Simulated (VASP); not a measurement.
# KAlAs3 (P6_3/mmc) in VASP: a series of runs

KAlAs3 is run at these levels: PBE; tasks: single point.

Everything below comes from runs of VASP 6.6.1. Logs are shortened: lines on timing, memory, paths and dates and some standing lists are left out, and cuts for length are marked.

## (1) The cell of the first run

Symmetry: P6_3/mmc, No. 194, hexagonal system. Conventional cell: a = 6.792 Å, b = 6.792 Å, c = 5.803 Å, α = 90.00°, β = 90.00°, γ = 120.00°. K (site symmetry -6m2) has 12 As at 3.40 to 3.64 Å and 6 Al at 4.18 Å within 4.5 Å. Within 3.0 Å of Al (site symmetry -3m) lie 6 As at 2.25 Å and 2 Al at 2.90 Å. As (site symmetry mm2) has 2 Al at 2.25 Å and 2 As at 2.98 Å within 3.0 Å.

## (2) Single point, PBE

Input file INCAR:

```
SYSTEM = KAlAs3
PREC = Accurate
ENCUT = 520
EDIFF = 1E-7
ISMEAR = 0
SIGMA = 0.1
LREAL = .False.
LASPH = .True.
NELM = 80
ALGO = Normal
ISIF = 2
LWAVE = .False.
LCHARG = .True.
GGA = PE
LELF = .True.
LVHAR = .True.
NBANDS = 38
```

Input file KPOINTS:

```
regular mesh
0
Gamma
  3 3 4
  0 0 0
```

Input file POSCAR:

```
KAlAs3
1.0
    6.7924208889      0.0000000000      0.0000000000
   -3.3962104444      5.8824090429      0.0000000000
    0.0000000000      0.0000000000      5.8031162479
K Al As
2 2 6
Direct
    0.3333333333      0.6666666667      0.7500000000
    0.6666666667      0.3333333333      0.2500000000
    0.0000000000      0.0000000000      0.5000000000
    0.0000000000      0.0000000000      0.0000000000
    0.1460000000      0.2919999999      0.2500000000
    0.8540000000      0.1460000000      0.7500000000
    0.8540000000      0.7080000001      0.7500000000
    0.1460000000      0.8540000000      0.2500000000
    0.7080000001      0.8540000000      0.2500000000
    0.2919999999      0.1460000000      0.7500000000
```

Potentials or basis: VASP PAW PBE potentials, release 64 (K_sv, Al, As).

Started as:

```sh
cat potpaw_PBE.64/K_sv/POTCAR potpaw_PBE.64/Al/POTCAR potpaw_PBE.64/As/POTCAR > POTCAR
mpirun -np 1 vasp_std > vasp.out
```

OUTCAR:

```text
SYSTEM = KAlAs3
   PREC = Accurate
   ENCUT = 520
   EDIFF = 1E-7
   ISMEAR = 0
   LREAL = .False.
   LASPH = .True.
   NELM = 80
   ISIF = 2
   GGA = PE

 ion  position               nearest neighbor table
   1  0.333  0.667  0.750-
   2  0.667  0.333  0.250-
   3  0.000  0.000  0.500-   5 2.25   7 2.25   9 2.25  10 2.25   6 2.25   8 2.25   4 2.90   4 2.90

   4  0.000  0.000  0.000-   5 2.25   7 2.25   9 2.25  10 2.25   6 2.25   8 2.25   3 2.90   3 2.90

   5  0.146  0.292  0.250-   3 2.25   4 2.25
   6  0.854  0.146  0.750-   3 2.25   4 2.25
   7  0.854  0.708  0.750-   3 2.25   4 2.25
   8  0.146  0.854  0.250-   3 2.25   4 2.25
   9  0.708  0.854  0.250-   3 2.25   4 2.25
  10  0.292  0.146  0.750-   3 2.25   4 2.25

  LATTYP: Found a hexagonal cell.
 ALAT       =     6.7924208889
 C/A-ratio  =     0.8543516874

  Lattice vectors:

 A1 = (   6.7924208889,   0.0000000000,   0.0000000000)
 A2 = (  -3.3962104444,   5.8824090429,   0.0000000000)
 A3 = (   0.0000000000,   0.0000000000,   5.8031162479)

Analysis of symmetry for initial positions (statically):
=====================================================================
 Subroutine PRICEL returns:
 Original cell was already a primitive cell.

 Routine SETGRP: Setting up the symmetry group for a
 hexagonal supercell.

 Subroutine GETGRP returns: Found 24 space group operations
 (whereof 12 operations were pure point group operations)
 out of a pool of 24 trial point group operations.

The static configuration has the point symmetry D_3d.
 The point group associated with its full space group is D_6h.

Analysis of symmetry for dynamics (positions and initial velocities):
=====================================================================
 Subroutine PRICEL returns:
 Original cell was already a primitive cell.

 Routine SETGRP: Setting up the symmetry group for a
 hexagonal supercell.

 Subroutine GETGRP returns: Found 24 space group operations
 (whereof 12 operations were pure point group operations)
 out of a pool of 24 trial point group operations.

The dynamic configuration has the point symmetry D_3d.
 The point group associated with its full space group is D_6h.

 Subroutine INISYM returns: Found 24 space group operations
 (whereof 12 operations are pure point group operations),
 and found     1 'primitive' translations

----------------------------------------------------------------------------------------

                                     Primitive cell

  volume of cell :     231.8681

  direct lattice vectors                    reciprocal lattice vectors
     6.792420889  0.000000000  0.000000000     0.147222915  0.084999189  0.000000000
    -3.396210444  5.882409043  0.000000000     0.000000000  0.169998379  0.000000000
     0.000000000  0.000000000  5.803116248     0.000000000  0.000000000  0.172321208

  length of vectors
     6.792420889  6.792420889  5.803116248     0.169998379  0.169998379  0.172321208

  position of ions in fractional coordinates (direct lattice)
     0.333333333  0.666666667  0.750000000
     0.666666667  0.333333333  0.250000000
     0.000000000  0.000000000  0.500000000
     0.000000000  0.000000000  0.000000000
     0.146000000  0.292000000  0.250000000
     0.854000000  0.146000000  0.750000000
     0.854000000  0.708000000  0.750000000
     0.146000000  0.854000000  0.250000000
     0.708000000  0.854000000  0.250000000
     0.292000000  0.146000000  0.750000000

  ion indices of the primitive-cell ions
   primitive index   ion index
                 1           1
                 2           2
                 3           3
                 4           4
                 5           5
                 6           6
                 7           7
                 8           8
                 9           9
                10          10

----------------------------------------------------------------------------------------

 KPOINTS: regular mesh

Automatic generation of k-mesh.
 Grid dimensions read from file:
 generate k-points for:    3    3    4

 Generating k-lattice:

  Cartesian coordinates                     Fractional coordinates (reciprocal lattice)
     0.049074305  0.028333063  0.000000000     0.333333333  0.000000000  0.000000000
     0.000000000  0.056666126  0.000000000     0.000000000  0.333333333  0.000000000
     0.000000000  0.000000000  0.043080302     0.000000000  0.000000000  0.250000000

  Length of vectors
     0.056666126  0.056666126  0.043080302

  Shift w.r.t. Gamma in fractional coordinates (k-lattice)
     0.000000000  0.000000000  0.000000000

 Subroutine IBZKPT returns following result:
 ===========================================

 Found      9 irreducible k-points:

 Following reciprocal coordinates:
            Coordinates               Weight
  0.000000  0.000000  0.000000      1.000000
  0.333333 -0.000000  0.000000      6.000000
  0.333333  0.333333  0.000000      2.000000
  0.000000  0.000000  0.250000      2.000000
  0.333333 -0.000000  0.250000     12.000000
  0.333333  0.333333  0.250000      4.000000
  0.000000  0.000000  0.500000      1.000000
  0.333333 -0.000000  0.500000      6.000000
  0.333333  0.333333  0.500000      2.000000
   k-points           NKPTS =      9   k-points in BZ     NKDIM =      9   number of bands    NBANDS=     38
   number of dos      NEDOS =    301   number of ions     NIONS =     10
   total plane-waves  NPLWV = 139968
   dimension x,y,z NGX =    54 NGY =   54 NGZ =   48
   dimension x,y,z NGXF=   108 NGYF=  108 NGZF=   96
   ions per type =               2   2   6
   NGX,Y,Z   is equivalent  to a cutoff of  13.22, 13.22, 13.75 a.u.
   NGXF,Y,Z  is equivalent  to a cutoff of  26.43, 26.43, 27.50 a.u.
 SYSTEM =  KAlAs3
   PREC   = accura    normal or accurate (medium, high low for compatibility)
   ISTART =      0    job   : 0-new  1-cont  2-samecut
   ICHARG =      2    charge: 1-file 2-atom 10-const
   ISPIN  =      1    spin polarized calculation?
   LNONCOLLINEAR =      F non collinear calculations
   LSORBIT =      F    spin-orbit coupling
   LASPH  =      T    aspherical Exc in radial PAW
   ENCUT  =  520.0 eV  38.22 Ry    6.18 a.u.  12.63 12.63 10.79*2*pi/ulx,y,z
   NELM   =     80;   NELMIN=  2; NELMDL= -5     # of ELM steps
   EDIFF  = 0.1E-06   stopping-criterion for ELM
   LREAL  =      F    real-space projection
   EDIFFG = 0.1E-05   stopping-criterion for IOM
   NSW    =      0    number of steps for IOM
   IBRION =     -1    ionic relax: 0-MD 1-quasi-New 2-CG
   NFREE  =      0    steps in history (QN), initial steepest desc. (CG)
   ISIF   =      2    stress and relaxation
   ISYM   =      2    0-nonsym 1-usesym 2-fastsym
   POTIM  = 0.5000    time-step for ionic-motion
   TEBEG  =    0.0;   TEEND  =   0.0 temperature during run
   PSTRESS=    0.0 pullay stress
   NELECT =      54.0000    total number of electrons
   NUPDOWN=      -1.0000    fix difference up-down
   EMIN   =  10.00;   EMAX   =-10.00  energy-range for DOS
   EFERMI =   0.00;   METHOD = LEGACY
   ISMEAR =     0;   SIGMA  =   0.10  broadening in eV -4-tet -1-fermi 0-gaus
   EFERMI_NEDOS =   21; number of points for ismear=-14 and -15
   IALGO  =     38    algorithm
   IMIX   =      4    mixing-type and parameters
     AMIX     =   0.40;   BMIX     =  1.00
     AMIX_MAG =   1.60;   BMIX_MAG =  1.00
  volume/ion in A,a.u.               =      23.19       156.47
  Fermi-wavevector in a.u.,A,eV,Ry     =   1.007223  1.903376 13.803091  1.014499
  Thomas-Fermi vector in A             =   2.140015
   LORBIT       =      0    0 simple, 1 ext, 2 COOP (PROOUT), +10 PAW based schemes
   GGA     = PE    functional components
   LHFCALC =     F    Hartree Fock is set to
   AEXX    =    0.0000 exact exchange contribution
   IVDW    =     0    specifies the selected vdW correction
   LEPSILON=     F    determine dielectric tensor
   LRPA    =     F    only Hartree local field effects (RPA)
 non-spin polarized calculation
 Gauss-broadening in eV      SIGMA  =   0.10
  energy-cutoff  :      520.00
  volume of cell :      231.87
 maximum number of plane-waves:      6273
 NGX is ok and might be reduce to    50

 number of electron      54.0000005 magnetization

 Free energy of the ion-electron system (eV)
  ---------------------------------------------------
  ext. energy  EPLUGINS =         0.00000000
  ---------------------------------------------------
  free energy    TOTEN  =       -31.39575011 eV

  energy without entropy =      -31.34175713  energy(sigma->0) =      -31.36875362

 E-fermi :   3.6511     XC(G=0):  -9.1552

 val. band max:        3.6467757601   @ k =   0.3333   0.3333   0.0000
 cond. band min:       3.6772587286   @ k =   0.3333   0.3333   0.2500
 fundamental gap:      0.0304829685
 Fermi energy:         3.6510657697

 k-point     1 :       0.0000    0.0000    0.0000
  band No.  band energies     occupation
      1     -26.4616      2.00000
      2     -26.4585      2.00000
      3     -10.5832      2.00000
      4     -10.0358      2.00000
      5     -10.0358      2.00000
      6     -10.0180      2.00000
[... 30 lines left out ...]
     37       8.1692      0.00000
     38       8.8034      0.00000

 k-point     2 :       0.3333   -0.0000    0.0000
  band No.  band energies     occupation
      1     -26.4609      2.00000
      2     -26.4591      2.00000
      3     -10.6711      2.00000
      4     -10.0702      2.00000
      5     -10.0412      2.00000
      6     -10.0016      2.00000
[... 30 lines left out ...]
     37       8.8591      0.00000
     38       9.0744      0.00000
[... 244 lines left out ...]
     37       9.4525      0.00000
     38       9.4546      0.00000

 k-point     9 :       0.3333    0.3333    0.5000
  band No.  band energies     occupation
      1     -26.4599      2.00000
      2     -26.4599      2.00000
      3     -10.1728      2.00000
      4     -10.1728      2.00000
      5     -10.0678      2.00000
      6     -10.0678      2.00000
[... 30 lines left out ...]
     37       9.8010      0.00000
     38       9.8294      0.00000

------------------------ aborting loop because EDIFF is reached ----------------------------------------

  FORCE on cell =-STRESS in cart. coord.  units (eV):
  Direction    XX          YY          ZZ          XY          YZ          ZX
  --------------------------------------------------------------------------------------
  -------------------------------------------------------------------------------------
  Total       23.3726321     23.3726321     36.7045721      0.0000000      0.0000000      0.0000000
  in kB      161.5017099    161.5017099    253.6236030      0.0000000      0.0000000      0.0000000
  external PRESSURE =     192.2090076 kB  Pullay stress =       0.0000000 kB

 VOLUME and BASIS-vectors are now :
 -----------------------------------------------------------------------------
  energy-cutoff  :      520.00
  volume of cell :      231.87
      direct lattice vectors                 reciprocal lattice vectors
     6.792420889  0.000000000  0.000000000     0.147222915  0.084999189  0.000000000
    -3.396210444  5.882409043  0.000000000     0.000000000  0.169998379  0.000000000
     0.000000000  0.000000000  5.803116248     0.000000000  0.000000000  0.172321208

 POSITION                                       TOTAL-FORCE (eV/Angst)
 -----------------------------------------------------------------------------------
     -0.00000      3.92161      4.35234         0.000000      0.000000      0.000000
      3.39621      1.96080      1.45078         0.000000      0.000000      0.000000
      0.00000      0.00000      2.90156         0.000000      0.000000      0.000000
      0.00000      0.00000      0.00000         0.000000      0.000000      0.000000
      0.00000      1.71766      1.45078         0.000000      4.737531     -0.000000
      5.30488      0.85883      4.35234        -4.102822      2.368765     -0.000000
      3.39621      4.16475      4.35234        -0.000000     -4.737531      0.000000
     -1.90867      5.02358      1.45078         4.102822     -2.368765      0.000000
      1.90867      5.02358      1.45078        -4.102822     -2.368765      0.000000
      1.48754      0.85883      4.35234         4.102822      2.368765     -0.000000
 -----------------------------------------------------------------------------------
    total drift:                               -0.000000      0.000000      0.000000

  FREE ENERGIE OF THE ION-ELECTRON SYSTEM (eV)
  ---------------------------------------------------
  free  energy   TOTEN  =       -31.3957501082 eV

  energy  without entropy=      -31.3417571253  energy(sigma->0) =      -31.36875362
```

Run time: 92 s. Hardware: 1 thread of Intel Xeon Platinum 8488C (Sapphire Rapids), shared host; peak memory 0.4 GiB.

What came out:

```
Free energy            : -31.3958 eV
Pressure               : 19.2 GPa
Largest force          : 4.738 eV/Å
Band gap on the k mesh : zero (bands 27 and 28 overlap by 1.40 eV)
```

Forces on the atoms (eV/Å):
```
K    0.000  0.000  0.000
K    0.000  0.000  0.000
Al   0.000  0.000  0.000
Al   0.000  0.000  0.000
As   0.000  4.738  0.000
As  -4.103  2.369  0.000
As   0.000 -4.738  0.000
As   4.103 -2.369  0.000
As  -4.103 -2.369  0.000
As   4.103  2.369  0.000
```

Stress tensor (GPa, compression positive):
```
16.15  0.00  0.00
 0.00 16.15  0.00
 0.00  0.00 25.36
```

Caveat: the stress differs along the axes, from 16 to 25 GPa; forces of over 1 eV/Å act on the atoms, so gaps and moduli don't describe the material at rest.

## (3) Single point, PBE

This run uses another cell than the first one, of 24.10 Å³/atom.

Input file INCAR:

```
SYSTEM = KAlAs3
  ALGO = Normal
  EDIFF = 1E-7
  ENCUT = 520
  GGA = PE
  ISIF = 2
  ISMEAR = 0
  LASPH = .True.
  LCHARG = .True.
  LELF = .True.
  LREAL = .False.
  LVHAR = .True.
  LWAVE = .False.
  NBANDS = 38
  NELM = 100
  PREC = Accurate
  SIGMA = 0.1
```

Input file KPOINTS:

```
k-points
0
Gamma
  6 6 6
  0 0 0
```

Input file POSCAR:

```
KAlAs3
1.0
    6.2020064336      0.0000000000      0.0000000000
   -3.1010032168      5.3710951259      0.0000000000
    0.0000000000      0.0000000000      7.2336618275
K Al As
2 2 6
Direct
    0.3333333333      0.6666666667      0.7500000000
    0.6666666667      0.3333333333      0.2500000000
    0.0000000000      0.0000000000      0.5000000000
    0.0000000000      0.0000000000      0.0000000000
    0.1863327130      0.3726654261      0.2500000000
    0.8136672870      0.1863327130      0.7500000000
    0.8136672870      0.6273345739      0.7500000000
    0.1863327130      0.8136672870      0.2500000000
    0.6273345739      0.8136672870      0.2500000000
    0.3726654261      0.1863327130      0.7500000000
```

Potentials or basis: VASP PAW PBE potentials, release 64 (K_sv, Al, As).

Started as:

```sh
cat potpaw_PBE.64/K_sv/POTCAR potpaw_PBE.64/Al/POTCAR potpaw_PBE.64/As/POTCAR > POTCAR
mpirun -np 1 vasp_std > vasp.out
```

It took 4 min on 1 thread of Intel Xeon Platinum 8488C (Sapphire Rapids), shared host; peak memory 0.48 GiB.

The run converged. Its results:

```yaml
Free_energy: -38.5757 eV
Pressure: 0.1 GPa
Largest_force: 0.004 eV/Å
Band_gap_on_the_k_mesh: zero (bands 27 and 28 overlap by 2.25 eV)
```

Forces on the atoms (eV/Å):
```
K    0.000  0.000  0.000
K    0.000  0.000  0.000
Al   0.000  0.000  0.000
Al   0.000  0.000  0.000
As   0.000 -0.004  0.000
As   0.004 -0.002  0.000
As   0.000  0.004  0.000
As  -0.004  0.002  0.000
As   0.004  0.002  0.000
As  -0.004 -0.002  0.000
```

Levels at points of the mesh, in eV from the Fermi level:
```tsv
k point	band 24	band 25	band 26	band 27	band 28	band 29
(0.00, 0.00, 0.00)	-1.71	-0.30	-0.30	0.49	1.90	2.21
(0.50, 0.00, 0.00)	-1.62	-1.40	-0.95	-0.53	-0.46	-0.33
(0.00, 0.00, 0.50)	-0.69	-0.69	-0.69	0.95	0.95	2.46
(0.50, 0.00, 0.50)	-1.89	-1.52	-1.52	-0.91	-0.91	0.26
```

The gap in the log of VASP goes by the Fermi energy; the results here count the filled bands.